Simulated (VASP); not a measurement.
# B3W2 in VASP: further runs, part 3 of 3

VASP 6.6.1. Earlier steps stand in the parts before.

### Step 5. Single point, PBE

The input, INCAR:

```
SYSTEM = B3W2
PREC     = Accurate       ! precision mode
ENCUT    = 420            ! plane-wave cutoff, eV
EDIFF    = 1E-6           ! SCF threshold, eV
ISMEAR   = -1             ! smearing method
SIGMA    = 0.1            ! smearing width, eV
LREAL    = .FALSE.        ! projectors in reciprocal space
LASPH    = .TRUE.         ! aspherical terms in the spheres
NELM     = 120            ! most SCF steps
ALGO     = Normal         ! electronic algorithm
ISIF     = 2              ! what is computed and relaxed
LWAVE    = .FALSE.        ! write WAVECAR
LCHARG   = .FALSE.        ! write CHGCAR
LDIPOL   = .TRUE.       
IDIPOL   = 3            
DIPOL    = 0.5 0.5 0.500
GGA      = PE             ! functional
NBANDS   = 48             ! bands
GGA_COMPAT= .FALSE.      
NELMDL   = -8
```

The input, KPOINTS:

```
Automatic mesh
0
G
  7 7 1
  0 0 0
```

The input, POSCAR:

```
B3W2
1.0
    3.0200014205      0.0000000000      0.0000000000
   -1.5100007102      2.6153979496      0.0000000000
    0.0000000000      0.0000000000     24.1500000000
W B
4 6
Direct
    0.0000000000      0.0000000000      0.3105590062
    0.0000000000      0.0000000000      0.4368530021
    0.0000000000      0.0000000000      0.5631469979
    0.0000000000      0.0000000000      0.6894409938
    0.3333333333      0.6666666666      0.3737060041
    0.6666666667      0.3333333334      0.3737060041
    0.3333333333      0.6666666666      0.5000000000
    0.6666666667      0.3333333334      0.5000000000
    0.3333333333      0.6666666666      0.6262939959
    0.6666666667      0.3333333334      0.6262939959
```

Potentials or basis: VASP PAW PBE potentials, release 64 (W_sv, B).

Run with:

```sh
cat potpaw_PBE.64/W_sv/POTCAR potpaw_PBE.64/B/POTCAR > POTCAR
mpirun -np 1 vasp_std > vasp.out
```

OUTCAR:

```text
SYSTEM = B3W2
   PREC = Accurate
   ENCUT = 420
   EDIFF = 1E-6
   ISMEAR = -1
   LREAL = .FALSE.
   LASPH = .TRUE.
   NELM = 120
   ISIF = 2
   GGA = PE
   NELMDL = -8

 ion  position               nearest neighbor table
   1  0.000  0.000  0.311-   5 2.32   6 2.32   6 2.32   5 2.32   6 2.32   5 2.32   2 3.05
   2  0.000  0.000  0.437-   7 2.32   8 2.32   8 2.32   7 2.32   8 2.32   7 2.32   5 2.32   6 2.32
                             6 2.32   5 2.32   5 2.32   6 2.32   3 3.05   1 3.05
   3  0.000  0.000  0.563-   7 2.32   8 2.32   8 2.32   7 2.32   8 2.32   7 2.32  10 2.32   9 2.32
                            10 2.32   9 2.32  10 2.32   9 2.32   2 3.05   4 3.05
   4  0.000  0.000  0.689-   9 2.32  10 2.32  10 2.32   9 2.32  10 2.32   9 2.32   3 3.05
   5  0.333  0.667  0.374-   6 1.74   6 1.74   6 1.74   1 2.32   1 2.32   1 2.32   2 2.32   2 2.32
                             2 2.32
   6  0.667  0.333  0.374-   5 1.74   5 1.74   5 1.74   1 2.32   1 2.32   1 2.32   2 2.32   2 2.32
                             2 2.32
   7  0.333  0.667  0.500-   8 1.74   8 1.74   8 1.74   3 2.32   2 2.32   2 2.32   3 2.32   3 2.32
                             2 2.32
   8  0.667  0.333  0.500-   7 1.74   7 1.74   7 1.74   2 2.32   3 2.32   2 2.32   3 2.32   2 2.32
                             3 2.32
   9  0.333  0.667  0.626-  10 1.74  10 1.74  10 1.74   4 2.32   4 2.32   4 2.32   3 2.32   3 2.32
                             3 2.32
  10  0.667  0.333  0.626-   9 1.74   9 1.74   9 1.74   4 2.32   4 2.32   4 2.32   3 2.32   3 2.32
                             3 2.32

  LATTYP: Found a hexagonal cell.
 ALAT       =     3.0200014205
 C/A-ratio  =     7.9966849804

  Lattice vectors:

 A1 = (   3.0200014205,   0.0000000000,   0.0000000000)
 A2 = (  -1.5100007102,   2.6153979496,   0.0000000000)
 A3 = (   0.0000000000,   0.0000000000,  24.1500000000)

Analysis of symmetry for initial positions (statically):
=====================================================================
 Subroutine PRICEL returns:
 Original cell was already a primitive cell.

 Routine SETGRP: Setting up the symmetry group for a
 hexagonal supercell.

 Subroutine GETGRP returns: Found 24 space group operations
 (whereof 24 operations were pure point group operations)
[... 156 lines left out ...]
 dipolmoment           0.000000      0.000000      0.000000 electrons x Angstroem

 Free energy of the ion-electron system (eV)
  ---------------------------------------------------
  ext. energy  EPLUGINS =         0.00000000
  ---------------------------------------------------
  free energy    TOTEN  =       -89.66070473 eV

  energy without entropy =      -89.50603495  energy(sigma->0) =      -89.58336984

 E-fermi :   3.3824     XC(G=0):  -7.4206

 val. band max:        3.3612474596   @ k =   0.0000   0.0000   0.0000
 cond. band min:       3.4885548708   @ k =   0.4286   0.1429   0.0000
 fundamental gap:      0.1273074112
 Fermi energy:         3.3824429481

 k-point     1 :       0.0000    0.0000    0.0000
  band No.  band energies     occupation
      1     -71.8442      2.00000
      2     -71.8354      2.00000
      3     -71.0975      2.00000
      4     -71.0975      2.00000
      5     -36.5718      2.00000
      6     -36.3585      2.00000
[... 397 lines left out ...]
     47       8.0590      0.00000
     48       8.3787      0.00000

------------------------ aborting loop because EDIFF is reached ----------------------------------------

 vacuum level on the upper side and lower side of the slab       (xc-potential included)        -0.201        -0.201

  FORCE on cell =-STRESS in cart. coord.  units (eV):
  Direction    XX          YY          ZZ          XY          YZ          ZX
  --------------------------------------------------------------------------------------
  -------------------------------------------------------------------------------------
  Total        9.6499842      9.6499842     10.8245727      0.0000000      0.0000000      0.0000000
  in kB       81.0541257     81.0541257     90.9199695      0.0000000      0.0000000      0.0000000
  external PRESSURE =      84.3427403 kB  Pullay stress =       0.0000000 kB

 VOLUME and BASIS-vectors are now :
 -----------------------------------------------------------------------------
  energy-cutoff  :      420.00
  volume of cell :      190.75
      direct lattice vectors                 reciprocal lattice vectors
     3.020001420  0.000000000  0.000000000     0.331125672  0.191175496  0.000000000
    -1.510000710  2.615397950  0.000000000     0.000000000  0.382350992  0.000000000
     0.000000000  0.000000000 24.150000000     0.000000000  0.000000000  0.041407867

 POSITION                                       TOTAL-FORCE (eV/Angst)
 -----------------------------------------------------------------------------------
      0.00000      0.00000      7.50000         0.000000     -0.000000      0.885403
      0.00000      0.00000     10.55000        -0.000000      0.000000      0.075558
      0.00000      0.00000     13.60000         0.000000     -0.000000     -0.075558
      0.00000      0.00000     16.65000         0.000000      0.000000     -0.885403
      0.00000      1.74360      9.02500         0.000000     -0.000000     -1.574148
      1.51000      0.87180      9.02500         0.000000     -0.000000     -1.574148
      0.00000      1.74360     12.07500         0.000000      0.000000     -0.000000
      1.51000      0.87180     12.07500         0.000000     -0.000000      0.000000
      0.00000      1.74360     15.12500        -0.000000      0.000000      1.574148
      1.51000      0.87180     15.12500        -0.000000      0.000000      1.574148
 -----------------------------------------------------------------------------------
    total drift:                                0.000000     -0.000000      0.000000

  FREE ENERGIE OF THE ION-ELECTRON SYSTEM (eV)
  ---------------------------------------------------
  free  energy   TOTEN  =       -89.6607047317 eV

  energy  without entropy=      -89.5060349484  energy(sigma->0) =      -89.58336984

 vacuum level on the upper side and lower side of the slab         8.365         8.365
```

OSZICAR:

```text
N       E                     dE             d eps       ncg     rms          rms(c)
DAV:   1     0.772092892642E+03    0.77209E+03   -0.39957E+04   880   0.132E+03
DAV:   2    -0.626786453834E+02   -0.83477E+03   -0.81522E+03   888   0.440E+02
DAV:   3    -0.102777864971E+03   -0.40099E+02   -0.38883E+02   968   0.996E+01
[... 20 lines left out ...]
DAV:  24    -0.896606682632E+02   -0.43144E-04   -0.39108E-06   728   0.800E-03    0.217E-03
DAV:  25    -0.896606855077E+02   -0.17245E-04   -0.30481E-06   696   0.806E-03    0.890E-04
DAV:  26    -0.896607008782E+02   -0.15370E-04   -0.76555E-07   568   0.346E-03    0.671E-04
DAV:  27    -0.896607039014E+02   -0.30232E-05   -0.13861E-07   544   0.127E-03    0.515E-04
DAV:  28    -0.896607047317E+02   -0.83033E-06   -0.78609E-08   520   0.143E-03
   1 F= -.89660705E+02 E0= -.89583370E+02  d E =-.154670E+00
```

It took 2 min on 1 thread of Intel Xeon 8481C, shared host; peak memory 0.26 GiB.

What came out:

- Free energy: -89.6607 eV
- Largest force: 1.574 eV/Å
- Band gap on the k mesh: zero (bands 37 and 38 overlap by 1.63 eV)

Forces on the atoms (eV/Å):
```
W    0.000  0.000  0.885
W    0.000  0.000  0.076
W    0.000  0.000 -0.076
W    0.000  0.000 -0.885
B    0.000  0.000 -1.574
B    0.000  0.000 -1.574
B    0.000  0.000  0.000
B    0.000  0.000  0.000
B    0.000  0.000  1.574
B    0.000  0.000  1.574
```

Caveat: spin-orbit coupling is left out, which moves the levels of the heavy elements.

### Step 6. Overview

```tsv
level	smearing	gap on the mesh (eV)	largest force (eV/Å)
PBE	methfessel-paxton 0.1 eV	none	1.57
PBEsol	fermi-dirac 0.05 eV	none	1.59
PBE	fermi-dirac 0.1 eV	none	1.57
```

Alike in all rows: task single point; potentials or basis VASP PAW PBE potentials, release 64 (W_sv, B); no spin polarisation; cell as given; k mesh 7 × 7 × 1; cutoff (eV) 420.

Caveats: spin-orbit coupling is left out, which moves the levels of the heavy elements; the PAW data sets were made with another functional, which shifts forces and pressure a little (at least some runs).

Total energies depend on the potentials used, so only differences within one code and one set of settings carry meaning.

The gap in the log of VASP goes by the Fermi energy; the results here count the filled bands.